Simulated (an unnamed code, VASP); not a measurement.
## Sc3As in VASP and in the unnamed code

```
Sc As
1.0
    -1.92787    2.19388    4.93218
     1.92787   -2.19388    4.93218
     1.92787    2.19388   -4.93218
Sc As
3 1
Direct
  0.27398 0.77398 0.50000
  0.72602 0.22602 0.50000
  0.00000 0.00000 0.00000
  0.50000 0.50000 0.00000
```

Change from the starting cell: the structure that the rattled cell fell into.

Alike in both runs: task single point; functional PBE; k mesh 6 × 6 × 6; occupations gaussian, width 0.1 eV; no spin polarisation.

```csv
,VASP,unnamed code
version,VASP 6.6.1,unnamed code
potentials or method,"VASP PAW PBE potentials, release 64 (Sc_sv, As)","scalar-relativistic, plane waves, PAW"
plane-wave cutoff (eV),520,420
valence electrons in the cell,38,48
```

|  | VASP | unnamed code | unnamed code less VASP |
| --- | --- | --- | --- |
| gap on the k mesh at the Fermi level (eV) | none | none | - |
| pressure (GPa) | 0.3 | 0.1 | -0.14 |
| traceless stress, the component that is largest in VASP (GPa) | 1.57 | 1.58 | +0.010 |
| rms of the force components (eV/Å) | 0.092 | 0.095 | +0.0027 |

Atom by atom the forces differ by 0.003 eV/Å (rms over components). A gap of «none» marks a metal or a gap that the smearing closes. VASP's potentials hold 38 valence electrons a cell and the unnamed code's 48, so a difference there can come from the potentials and not from the codes.

The k mesh is coarse, so the values compare programs but aren't converged.

How long it took:

- unnamed code: 3.2 s of wall time on 1 thread of an Intel Xeon 6975P-C (Granite Rapids), started by `dft run input.yaml --threads 1 --pin off --max-ram 2560MiB --backend cpu --events-out ev --progress --plain --runs-dir out`.

Each run was timed once on a host shared with other jobs, which can slow it. A run may also have computed things that aren't shown. The unnamed code was a development build.
